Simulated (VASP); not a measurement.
A run of VASP 6.6.1:

Contents of POSCAR:

```
ZnF2
1.0
    0.0000000000      2.4926535285      2.4926535285
    2.4926535285      0.0000000000      2.4926535285
    2.4926535285      2.4926535285      0.0000000000
Zn F
1 2
Direct
    0.0000000000      0.0000000000      0.0000000000
    0.2500000000      0.2500000000      0.2500000000
    0.7500000000      0.7500000000      0.7500000000
```

Contents of INCAR.step1:

```
SYSTEM = ZnF2
  ALGO = Normal
  EDIFF = 1E-5
  ENCUT = 660
  GGA = PE
  GGA_COMPAT = .FALSE.
  ISMEAR = 0
  LASPH = .TRUE.
  LCHARG = .FALSE.
  LREAL = .FALSE.
  LWAVE = .TRUE.
  NBANDS = 20
  NELM = 120
  PREC = Accurate
  SIGMA = 0.01
```

The input INCAR.step2:

```
SYSTEM = ZnF2
  ALGO = Normal
  EDIFF = 1E-6
  ENCUT = 660
  GGA_COMPAT = .FALSE.
  ISIF = 2
  ISMEAR = 0
  ISTART = 1
  LASPH = .TRUE.
  LCHARG = .FALSE.
  LMIXTAU = .TRUE.
  LREAL = .FALSE.
  LWAVE = .FALSE.
  METAGGA = R2SCAN
  NBANDS = 20
  NELM = 120
  PREC = Accurate
  SIGMA = 0.01
```

File KPOINTS:

```
k-points
0
G
  6 6 6
  0 0 0
```

Potentials or basis: VASP PAW PBE potentials, release 64 (Zn, F).

Command:

```bash
$ cat potpaw_PBE.64/Zn/POTCAR potpaw_PBE.64/F/POTCAR > POTCAR
$ cp INCAR.step1 INCAR
$ mpirun -np 1 vasp_std > vasp.out
$ cp INCAR.step2 INCAR
$ mpirun -np 1 vasp_std > vasp.out
```

Hardware: 1 thread of Intel(R) Xeon(R) 6975P-C (Granite Rapids), on a shared host.

**Question.** How long does it take, and how much memory?

**Answer.** Wall time 31 s on 1 thread of Intel(R) Xeon(R) 6975P-C (Granite Rapids) (shared host), peak memory 0.17 GiB. Counts: k points 16.
